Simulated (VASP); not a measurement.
# TiC (Fm-3m) in VASP: single point with PBEsol

Aim: the single point of TiC with PBEsol.

Program: VASP 6.6.1. These are calculated values, not measurements. Logs are shortened: lines on timing, memory, paths and dates and some standing lists are left out, and cuts for length are marked.

### 1 The cell of the first run

It takes space group Fm-3m (No. 225, cubic). The conventional cell has a = 4.293 Å, b = 4.293 Å, c = 4.293 Å, α = 90.00°, β = 90.00°, γ = 90.00°. Within 2.8 Å of Ti (site symmetry m-3m) lie 6 C at 2.15 Å. C (site symmetry m-3m) has 6 Ti at 2.15 Å within 2.8 Å.

### 2 Single point, PBEsol

File INCAR:

```
ALGO = Normal
EDIFF = 1E-6
ENCUT = 600
GGA = PS
GGA_COMPAT = F
ISIF = 2
ISMEAR = 0
LASPH = T
LCHARG = T
LELF = T
LREAL = F
LVHAR = T
LWAVE = F
NBANDS = 15
NELM = 120
PREC = Accurate
SIGMA = 0.1
```

File KPOINTS:

```
k-points
0
Gamma
  16 16 16
```

File POSCAR:

```
TiC
1.0
    0.0000000000      2.1464557871      2.1464557871
    2.1464557871      0.0000000000      2.1464557871
    2.1464557871      2.1464557871      0.0000000000
Ti C
1 1
Direct
    0.0000000000      0.0000000000      0.0000000000
    0.5000000000      0.5000000000      0.5000000000
```

Potentials or basis: VASP PAW PBE potentials, release 64 (Ti_sv, C).

Launch:

```sh
$ cat potpaw_PBE.64/Ti_sv/POTCAR potpaw_PBE.64/C/POTCAR > POTCAR
$ mpirun -np 1 vasp_std > vasp.out
```

OUTCAR:

```text
EDIFF = 1E-6
   ENCUT = 600
   GGA = PS
   ISIF = 2
   ISMEAR = 0
   LASPH = T
   LREAL = F
   NELM = 120
   PREC = Accurate

 ion  position               nearest neighbor table
   1  0.000  0.000  0.000-   2 2.15   2 2.15   2 2.15   2 2.15   2 2.15   2 2.15
   2  0.500  0.500  0.500-   1 2.15   1 2.15   1 2.15   1 2.15   1 2.15   1 2.15

  LATTYP: Found a face centered cubic cell.
 ALAT       =     4.2929115742

  Lattice vectors:

 A1 = (   0.0000000000,   2.1464557871,   2.1464557871)
 A2 = (   2.1464557871,   0.0000000000,   2.1464557871)
 A3 = (   2.1464557871,   2.1464557871,   0.0000000000)

Analysis of symmetry for initial positions (statically):
=====================================================================
 Subroutine PRICEL returns:
 Original cell was already a primitive cell.

 Routine SETGRP: Setting up the symmetry group for a
 face centered cubic supercell.

 Subroutine GETGRP returns: Found 48 space group operations
 (whereof 48 operations were pure point group operations)
 out of a pool of 48 trial point group operations.

The static configuration has the point symmetry O_h .

Analysis of symmetry for dynamics (positions and initial velocities):
=====================================================================
 Subroutine PRICEL returns:
 Original cell was already a primitive cell.

 Routine SETGRP: Setting up the symmetry group for a
 face centered cubic supercell.

 Subroutine GETGRP returns: Found 48 space group operations
 (whereof 48 operations were pure point group operations)
 out of a pool of 48 trial point group operations.

The dynamic configuration has the point symmetry O_h .

 Subroutine INISYM returns: Found 48 space group operations
 (whereof 48 operations are pure point group operations),
 and found     1 'primitive' translations

----------------------------------------------------------------------------------------

                                     Primitive cell

  volume of cell :      19.7786

  direct lattice vectors                    reciprocal lattice vectors
     0.000000000  2.146455787  2.146455787    -0.232942138  0.232942138  0.232942138
     2.146455787  0.000000000  2.146455787     0.232942138 -0.232942138  0.232942138
     2.146455787  2.146455787  0.000000000     0.232942138  0.232942138 -0.232942138

  length of vectors
     3.035546885  3.035546885  3.035546885     0.403467618  0.403467618  0.403467618

  position of ions in fractional coordinates (direct lattice)
     0.000000000  0.000000000  0.000000000
     0.500000000  0.500000000  0.500000000

  ion indices of the primitive-cell ions
   primitive index   ion index
                 1           1
                 2           2

----------------------------------------------------------------------------------------

 KPOINTS: k-points

Automatic generation of k-mesh.
 Grid dimensions read from file:
 generate k-points for:   16   16   16

 Generating k-lattice:

  Cartesian coordinates                     Fractional coordinates (reciprocal lattice)
    -0.014558884  0.014558884  0.014558884     0.062500000  0.000000000  0.000000000
     0.014558884 -0.014558884  0.014558884     0.000000000  0.062500000  0.000000000
     0.014558884  0.014558884 -0.014558884     0.000000000  0.000000000  0.062500000

  Length of vectors
     0.025216726  0.025216726  0.025216726

  Shift w.r.t. Gamma in fractional coordinates (k-lattice)
     0.000000000  0.000000000  0.000000000

 Subroutine IBZKPT returns following result:
 ===========================================

 Found    145 irreducible k-points:

 Following reciprocal coordinates:
            Coordinates               Weight
  0.000000  0.000000  0.000000      1.000000
  0.062500  0.000000  0.000000      8.000000
  0.125000  0.000000  0.000000      8.000000
  0.187500  0.000000  0.000000      8.000000
  0.250000  0.000000  0.000000      8.000000
  0.312500  0.000000  0.000000      8.000000
[... 16 lines left out ...]
 -0.125000  0.062500  0.000000     24.000000
 -0.062500  0.062500  0.000000     12.000000
 [... further k-points ...]
   k-points           NKPTS =    145   k-points in BZ     NKDIM =    145   number of bands    NBANDS=     15
   number of dos      NEDOS =    301   number of ions     NIONS =      2
   total plane-waves  NPLWV =  13824
   dimension x,y,z NGX =    24 NGY =   24 NGZ =   24
   dimension x,y,z NGXF=    48 NGYF=   48 NGZF=   48
   ions per type =               1   1
   NGX,Y,Z   is equivalent  to a cutoff of  13.14, 13.14, 13.14 a.u.
   NGXF,Y,Z  is equivalent  to a cutoff of  26.29, 26.29, 26.29 a.u.
 SYSTEM =  unknown system
   PREC   = accura    normal or accurate (medium, high low for compatibility)
   ISTART =      0    job   : 0-new  1-cont  2-samecut
   ICHARG =      2    charge: 1-file 2-atom 10-const
   ISPIN  =      1    spin polarized calculation?
   LNONCOLLINEAR =      F non collinear calculations
   LSORBIT =      F    spin-orbit coupling
   LASPH  =      T    aspherical Exc in radial PAW
   ENCUT  =  600.0 eV  44.10 Ry    6.64 a.u.   6.06  6.06  6.06*2*pi/ulx,y,z
   NELM   =    120;   NELMIN=  2; NELMDL= -5     # of ELM steps
   EDIFF  = 0.1E-05   stopping-criterion for ELM
   LREAL  =      F    real-space projection
   EDIFFG = 0.1E-04   stopping-criterion for IOM
   NSW    =      0    number of steps for IOM
   IBRION =     -1    ionic relax: 0-MD 1-quasi-New 2-CG
   NFREE  =      0    steps in history (QN), initial steepest desc. (CG)
   ISIF   =      2    stress and relaxation
   ISYM   =      2    0-nonsym 1-usesym 2-fastsym
   POTIM  = 0.5000    time-step for ionic-motion
   TEBEG  =    0.0;   TEEND  =   0.0 temperature during run
   PSTRESS=    0.0 pullay stress
   NELECT =      16.0000    total number of electrons
   NUPDOWN=      -1.0000    fix difference up-down
   EMIN   =  10.00;   EMAX   =-10.00  energy-range for DOS
   EFERMI =   0.00;   METHOD = LEGACY
   ISMEAR =     0;   SIGMA  =   0.10  broadening in eV -4-tet -1-fermi 0-gaus
   EFERMI_NEDOS =   21; number of points for ismear=-14 and -15
   IALGO  =     38    algorithm
   IMIX   =      4    mixing-type and parameters
     AMIX     =   0.40;   BMIX     =  1.00
     AMIX_MAG =   1.60;   BMIX_MAG =  1.00
  volume/ion in A,a.u.               =       9.89        66.74
  Fermi-wavevector in a.u.,A,eV,Ry     =   1.525397  2.882582 31.658525  2.326836
  Thomas-Fermi vector in A             =   2.633573
   LORBIT       =      0    0 simple, 1 ext, 2 COOP (PROOUT), +10 PAW based schemes
   GGA     = PS    functional components
   LHFCALC =     F    Hartree Fock is set to
   AEXX    =    0.0000 exact exchange contribution
   IVDW    =     0    specifies the selected vdW correction
   LEPSILON=     F    determine dielectric tensor
   LRPA    =     F    only Hartree local field effects (RPA)
 non-spin polarized calculation
 Gauss-broadening in eV      SIGMA  =   0.10
  energy-cutoff  :      600.00
  volume of cell :       19.78
 maximum number of plane-waves:       684
   NGX = 13   NGY = 13   NGZ = 13

 number of electron      16.0000003 magnetization

 Free energy of the ion-electron system (eV)
  ---------------------------------------------------
  ext. energy  EPLUGINS =         0.00000000
  ---------------------------------------------------
  free energy    TOTEN  =       -19.80274002 eV

  energy without entropy =      -19.80079238  energy(sigma->0) =      -19.80176620

 E-fermi :   9.6075     XC(G=0): -12.9996

 val. band max:        9.5970108722   @ k =   0.1250   0.1250   0.0000
 cond. band min:       9.6087737127   @ k =   0.1250   0.0625   0.0000
 fundamental gap:      0.0117628405
 Fermi energy:         9.6075310375

 k-point     1 :       0.0000    0.0000    0.0000
  band No.  band energies     occupation
      1     -46.6329      2.00000
      2     -22.7452      2.00000
      3     -22.7452      2.00000
      4     -22.7452      2.00000
      5      -2.8732      2.00000
      6      10.2915      0.00000
      7      10.2915      0.00000
      8      10.2915      0.00000
      9      11.3568      0.00000
     10      11.3568      0.00000
     11      11.3568      0.00000
     12      11.4022      0.00000
     13      11.4022      0.00000
     14      20.4942      0.00000
     15      23.6525      0.00000

 k-point     2 :       0.0625    0.0000    0.0000
  band No.  band energies     occupation
      1     -46.6298      2.00000
      2     -22.7675      2.00000
      3     -22.7473      2.00000
      4     -22.7473      2.00000
      5      -2.7810      2.00000
      6       9.8448      0.00079
      7      10.0977      0.00000
      8      10.0977      0.00000
      9      10.6686      0.00000
     10      10.6686      0.00000
     11      11.5978      0.00000
     12      12.4198      0.00000
     13      12.4198      0.00000
     14      20.6517      0.00000
     15      23.7089      0.00000

 k-point     3 :       0.1250    0.0000    0.0000
  band No.  band energies     occupation
      1     -46.6206      2.00000
      2     -22.8303      2.00000
      3     -22.7531      2.00000
      4     -22.7531      2.00000
      5      -2.5103      2.00000
      6       8.9545      2.00000
      7       9.3235      1.99994
      8       9.3235      1.99994
      9      10.7370      0.00000
     10      10.7370      0.00000
     11      11.9374      0.00000
     12      13.5199      0.00000
     13      13.5199      0.00000
     14      21.0299      0.00000
     15      23.7857      0.00000
[... 343 lines left out ...]
 k-point    23 :      -0.1250    0.0625    0.0000
  band No.  band energies     occupation
      1     -46.6140      2.00000
      2     -22.8669      2.00000
      3     -22.7738      2.00000
      4     -22.7501      2.00000
      5      -2.3087      2.00000
      6       8.4674      2.00000
      7       8.8028      2.00000
      8       8.9941      2.00000
      9      10.6149      0.00000
     10      11.2052      0.00000
     11      12.2576      0.00000
     12      13.3687      0.00000
     13      14.5224      0.00000
     14      21.2827      0.00000
     15      23.8008      0.00000

 k-point    24 :      -0.0625    0.0625    0.0000
  band No.  band energies     occupation
      1     -46.6246      2.00000
      2     -22.7981      2.00000
      3     -22.7598      2.00000
      4     -22.7465      2.00000
      5      -2.6302      2.00000
      6       9.3878      1.99812
      7       9.5601      1.49790
      8       9.5937      1.15469
      9      10.4075      0.00000
     10      11.0328      0.00000
     11      11.9556      0.00000
     12      12.5520      0.00000
     13      13.4406      0.00000
     14      20.8932      0.00000
     15      23.7737      0.00000

 [... further k-points ...]

------------------------ aborting loop because EDIFF is reached ----------------------------------------

  FORCE on cell =-STRESS in cart. coord.  units (eV):
  Direction    XX          YY          ZZ          XY          YZ          ZX
  --------------------------------------------------------------------------------------
  -------------------------------------------------------------------------------------
  Total        0.0295872      0.0295872      0.0295872      0.0000000      0.0000000      0.0000000
  in kB        2.3967287      2.3967287      2.3967287      0.0000000      0.0000000      0.0000000
  external PRESSURE =       2.3967287 kB  Pullay stress =       0.0000000 kB

 VOLUME and BASIS-vectors are now :
 -----------------------------------------------------------------------------
  energy-cutoff  :      600.00
  volume of cell :       19.78
      direct lattice vectors                 reciprocal lattice vectors
     0.000000000  2.146455787  2.146455787    -0.232942138  0.232942138  0.232942138
     2.146455787  0.000000000  2.146455787     0.232942138 -0.232942138  0.232942138
     2.146455787  2.146455787  0.000000000     0.232942138  0.232942138 -0.232942138

 POSITION                                       TOTAL-FORCE (eV/Angst)
 -----------------------------------------------------------------------------------
      0.00000      0.00000      0.00000         0.000000      0.000000      0.000000
      2.14646      2.14646      2.14646         0.000000      0.000000      0.000000
 -----------------------------------------------------------------------------------
    total drift:                                0.000000     -0.000000     -0.000000

  FREE ENERGIE OF THE ION-ELECTRON SYSTEM (eV)
  ---------------------------------------------------
  free  energy   TOTEN  =       -19.8027400203 eV

  energy  without entropy=      -19.8007923760  energy(sigma->0) =      -19.80176620
```

Run time: 42 s. Hardware: 1 thread of Intel Xeon (Emerald Rapids), shared host; peak memory 0.18 GiB.

What came out:

| Item | Value |
| --- | --- |
| Free energy | -19.8027 eV |
| Pressure | 0.2 GPa |
| Band gap on the k mesh | zero (bands 8 and 9 overlap by 1.09 eV) |

Caveat: the PAW data sets were made with another functional, which shifts forces and pressure a little.
